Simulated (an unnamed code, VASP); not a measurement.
Two plane-wave programs on GaN

INCAR

```
ALGO     = Normal         # electronic algorithm
DIPOL    = 0.5 0.5 0.640
EDIFF    = 1E-6           # SCF threshold, eV
ENCUT    = 520            # plane-wave cutoff, eV
GGA      = PS             # functional
GGA_COMPAT= F            
IDIPOL   = 3            
ISIF     = 2              # what is computed and relaxed
ISMEAR   = 0              # smearing method
LASPH    = T              # aspherical terms in the spheres
LCHARG   = F              # write CHGCAR
LDIPOL   = T            
LORBIT   = 11             # projections on sites
LORBMOM  = T            
LREAL    = F              # projectors in reciprocal space
LSORBIT  = T              # spin-orbit coupling
LWAVE    = F              # write WAVECAR
MAGMOM   = 0 0 0 0 0 0    # initial moments
NBANDS   = 30             # bands
NELM     = 200            # most SCF steps
NELMDL   = -8           
PREC     = Accurate       # precision mode
SIGMA    = 0.04           # smearing width, eV
```

Contents of KPOINTS:

```
k-points
0
Gamma
  12 12 1
```

Contents of POSCAR:

```
GaN
1.0
    3.1477925261      0.0000000000      0.0000000000
   -1.5738962631      2.7260682935      0.0000000000
    0.0000000000      0.0000000000     21.3200000000
Ga N
1 1
Direct
    0.3333333333      0.6666666667      0.6388484909
    0.0000000000      0.0000000000      0.6406815064
```

Input for the unnamed code:

```yaml
crystal:
  lattice:
    - [3.1477925261, 0.0, 0.0]
    - [-1.5738962631, 2.7260682935, 0.0]
    - [0.0, 0.0, 21.32]
  atoms:
    - { symbol: Ga, position: [0.3333333333, 0.6666666667, 0.6388484909] }
    - { symbol: "N", position: [0.0, 0.0, 0.6406815064] }
basis:
  ecutwfc: 420
kpoints:
  mp_grid: { grid: [12, 12, 1] }
hamiltonian:
  xc: pbesol
  pseudopotentials: { kind: paw_fr, paw: { folder: soft_1 } }
scf:
  occupations: { method: gaussian, width: 0.04 }
  n_extra_bands: 12
  max_iter: 160
output:
  forces: true
  eigenvalues: true
  write_density: true
  write_potential: true
  elf: true
  volumetric_format: npy
magnetization:
  noncollinear: true
  spin_orbit: true
efield:
  axis: 3
  dipole_correction: true
```

Alike in both runs: task single point; functional PBEsol; k mesh 12 × 12 × 1; occupations gaussian, width 0.04 eV; non-collinear spin, spin-orbit coupling.

```csv
,VASP,unnamed code
version,VASP 6.6.1,unnamed code
potentials or method,"VASP PAW PBE potentials, release 64 (Ga_d, N)","plane waves, PAW"
plane-wave cutoff (eV),520,420
valence electrons in the cell,18,18
```

|  | VASP | unnamed code | unnamed code less VASP |
| --- | --- | --- | --- |
| rms of the force components (eV/Å) | 0.081 | 0.078 | -0.0029 |

VASP's potentials were made for PBE, not for PBEsol, and the unnamed code warns of the same on its side. Atom by atom the forces differ by 0.003 eV/Å (rms over components). The functional is the same, so the differences come from potentials, cutoffs and numerics. The unnamed code's warnings: xc potential rough in thin density.

How long it took:

|  | unnamed code | VASP |
| --- | --- | --- |
| wall time | 13 s | not given |
| run on | 2 threads | 1 core |
| processor | Intel Xeon Platinum 8375C (Ice Lake) | virtual AMD Turin |
| launch command | `dft run input.yaml --threads 2 --pin off --max-ram 5120MiB --backend cpu --events-out ev --progress --plain --runs-dir out` | `mpirun -np 1 vasp_ncl > vasp.out` |

Each time is that of a single run on a host shared with other jobs, which can slow it. A run may also have computed things that aren't shown. The unnamed code was a development build.
